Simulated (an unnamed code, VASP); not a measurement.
Y4C3: VASP beside the unnamed code

The input INCAR:

```
SYSTEM = Y4C3
ALGO = Normal
EDIFF = 1E-6
EDIFFG = -0.04
ENCUT = 600
GGA = PE
IBRION = 2
ISIF = 3
ISMEAR = 0
LASPH = .TRUE.
LCHARG = .FALSE.
LREAL = .FALSE.
LWAVE = .FALSE.
NELM = 60
NSW = 90
PREC = Accurate
SIGMA = 0.1
```

The input KPOINTS:

```
k-points
0
G
  4 4 4
  0 0 0
```

Contents of POSCAR:

```
Y4C3
1.0
    4.3979548900      0.0000000000      0.0000000000
    0.0000000000      4.3979548900      0.0000000000
    0.0000000000      0.0000000000      4.3979548900
Y C
4 3
Direct
    0.5000000000      0.0000000000      0.0000000000
    0.0000000000      0.5000000000      0.0000000000
    0.0000000000      0.0000000000      0.5000000000
    0.5000000000      0.5000000000      0.5000000000
    0.0000000000      0.5000000000      0.5000000000
    0.5000000000      0.0000000000      0.5000000000
    0.5000000000      0.5000000000      0.0000000000
```

Input for the unnamed code:

```yaml
crystal:
  lattice:
    - [4.39795489, 0.0, 0.0]
    - [0.0, 4.39795489, 0.0]
    - [0.0, 0.0, 4.39795489]
  atoms:
    - { symbol: "Y", position: [0.5, 0.0, 0.0] }
    - { symbol: "Y", position: [0.0, 0.5, 0.0] }
    - { symbol: "Y", position: [0.0, 0.0, 0.5] }
    - { symbol: "Y", position: [0.5, 0.5, 0.5] }
    - { symbol: C, position: [0.0, 0.5, 0.5] }
    - { symbol: C, position: [0.5, 0.0, 0.5] }
    - { symbol: C, position: [0.5, 0.5, 0.0] }
basis:
  ecutwfc: 420
kpoints:
  mp_grid: { grid: [4, 4, 4] }
hamiltonian:
  xc: pbe
scf:
  occupations: { method: gaussian, width: 0.1 }
  lower_state_search: "off"
output:
  forces: true
  stress: true
  eigenvalues: true
relax:
  adjacent_minimum: "off"
  f_tol: 0.04
  max_steps: 70
  cell: { stress_tol: 0.4 }
```

Alike in both runs: task relaxation of cell and atoms; functional PBE; k mesh 4 × 4 × 4; occupations gaussian, width 0.1 eV; no spin polarisation.

|  | VASP | unnamed code |
| --- | --- | --- |
| version | VASP 6.6.1 | unnamed code |
| potentials or method | VASP PAW PBE potentials, release 64 (Y_sv, C) | scalar-relativistic, plane waves, PAW |
| plane-wave cutoff (eV) | 600 | 420 |
| valence electrons in the cell | 56 | 56 |

The unnamed code gave:

- gap on the k mesh at the Fermi level, each at its own relaxed structure (eV): none
- relaxed volume (Å³/atom): 18.59
- relaxed length of the cell vector where the two differ most in proportion (Å): 5.068

What did VASP give for the same quantities?

gap on the k mesh at the Fermi level, each at its own relaxed structure (eV): none; relaxed volume (Å³/atom): 18.57; relaxed length of the cell vector where the two differ most in proportion (Å): 5.065.

A gap of «none» marks a metal or a gap that the smearing closes.

Noted on VASP's run: the volume moved by over 15 %.

How long it took:

|  | VASP | unnamed code |
| --- | --- | --- |
| wall time | not given | 19 s |
| run on | 1 core | 1 thread |
| processor | Intel Xeon Platinum 8375C (Ice Lake) | Arm Neoverse V1 |
| launch command | `mpirun -np 1 vasp_std > vasp.out` | `dft run input.yaml --threads 1 --pin off --max-ram 2048MiB --backend cpu --events-out ev --progress --plain --runs-dir out` |

Each run was timed once on a host shared with other jobs, which can slow it. The unnamed code's time covers its whole relaxation, of 8 steps. The unnamed code was a development build.
